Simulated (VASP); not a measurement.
Hf: single point with PBE

Crystal: Hf.

```xyz
1
Lattice="-1.7480 1.7480 1.7480 1.7480 -1.7480 1.7480 1.7480 1.7480 -1.7480" Properties=species:S:1:pos:R:3 pbc="T T T"
Hf    0.0000    0.0000    0.0000
```

This cell differs from its parent crystal: Zr replaced by Hf, lengths x 1.000, strained.

```
Program                : VASP 6.6.1
Task                   : single point
Functional             : PBE
Potentials or basis    : VASP PAW PBE potentials, release 64 (Hf_pv)
Cutoff                 : 500 eV
k mesh                 : 16 × 16 × 16
Occupations            : gaussian, width 0.1 eV
Spin                   : no spin polarisation
Dipole correction      : no
Further INCAR settings : ALGO = Normal; EDIFF = 1e-06; NBANDS = 11
```

```json
{"Pressure": "4.2 GPa", "Band gap on the k mesh": "zero (bands 5 and 6 overlap by 2.35 eV)"}
```

Levels at points of the mesh, in eV from the Fermi level:
| k point | band 3 | band 4 | band 5 | band 6 | band 7 | band 8 |
| --- | --- | --- | --- | --- | --- | --- |
| (0.00, 0.00, 0.00) | -29.65 | -7.18 | 1.57 | 1.57 | 1.57 | 4.48 |
| (0.50, 0.00, 0.00) | -29.66 | -3.51 | -0.57 | 1.25 | 4.34 | 5.39 |
| (0.50, 0.50, 0.50) | -30.32 | -2.77 | -2.77 | 7.14 | 7.14 | 7.14 |

Run time: 15 s on 1 thread of Intel(R) Xeon(R) Platinum 8259CL CPU @ 2.50GHz (Skylake/Cascade Lake) (shared host), peak memory 0.16 GiB.

Caveat: the cell differs from its parent crystal (Zr replaced by Hf, lengths x 1.000, strained); the cell stands under pressure; spin-orbit coupling is left out, which moves the levels of the heavy elements.
